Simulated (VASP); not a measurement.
The system is CoHOF.

```
CELL_PARAMETERS angstrom
9.92626 0.00000 0.00000
0.00000 3.02068 0.00000
0.00000 0.00000 4.57735
ATOMIC_POSITIONS crystal
Co 0.13816 0.75000 0.53130
Co 0.36184 0.25000 0.03130
Co 0.63816 0.75000 0.96870
Co 0.86184 0.25000 0.46870
O 0.44900 0.75000 0.78700
O 0.05100 0.25000 0.28700
O 0.94900 0.75000 0.71300
O 0.55100 0.25000 0.21300
H 0.93940 0.75000 0.90290
H 0.56060 0.25000 0.40290
H 0.43940 0.75000 0.59710
H 0.06060 0.25000 0.09710
F 0.20400 0.25000 0.77400
F 0.29600 0.75000 0.27400
F 0.70400 0.25000 0.72600
F 0.79600 0.75000 0.22600
```

Base run:

```yaml
Program: VASP 6.6.1
Functional: PBE
Potentials_or_basis: VASP PAW PBE potentials, release 64 (Co, O, H, F)
Cutoff: 520 eV
k_mesh: 2 × 6 × 4, shifted
Occupations: gaussian, width 0.0166 eV
Spin: collinear spin, antiferromagnetic start
Starting_moments: "[3.0, -3.0, 3.0, -3.0, 0.0, 0.0, 0.0, 0.0, 0.0, 0.0, 0.0, 0.0, 0.0, 0.0, 0.0, 0.0] μB"
Hubbard_terms: Co d U = 5.95 eV, J = 0.8 eV
```

Its results: band gap on the k mesh 4.41 eV; pressure 24.4 GPa; net moment 0.00 μB per cell; site moments Co +2.82, -2.82 (each value once); O -0.03, +0.03 (each value once); H -0.00, +0.00 (each value once); F +0.02, -0.02 (each value once) μB; largest force 6.873 eV/Å.

**Question.** The run is repeated on the same cell with these changes: spin from collinear spin, antiferromagnetic start to collinear spin, ferrimagnetic start; moments at the start from [3.0, -3.0, 3.0, -3.0, 0.0, 0.0, 0.0, 0. to [3.0, 3.0, 3.0, -3.0, 0.0, 0.0, 0.0, 0.0. What comes out?

**Answer.** Band gap on the k mesh 4.19 eV (least direct gap 4.42 eV); pressure 24.6 GPa; net moment 6.00 μB per cell; site moments Co +2.83, +2.82, -2.82 (each value once); O +0.08, +0.03, -0.02, +0.07; H -0.00, +0.00 (each value once); F +0.06, +0.02, -0.02 (each value once) μB; largest force 6.882 eV/Å.

Caveats: a shifted mesh leaves out Γ, where band edges can lie; forces of over 1 eV/Å act on the atoms, so gaps and moduli don't describe the material at rest; the stress differs along the axes, from 14 to 42 GPa (at least some runs); the stress differs along the axes, from 15 to 42 GPa (at least some runs).

A k mesh can miss the band edges.

Of two timed runs behind this (PBE+U single point; inputs of 16 atoms), the shorter needed 23 min of wall time and the longer 53 min, on one MPI rank of Intel Xeon 8259CL or Intel Xeon 8481C. Launch command: `mpirun -np 1 vasp_std > vasp.out`. The hosts were shared with other jobs, which can slow a run.
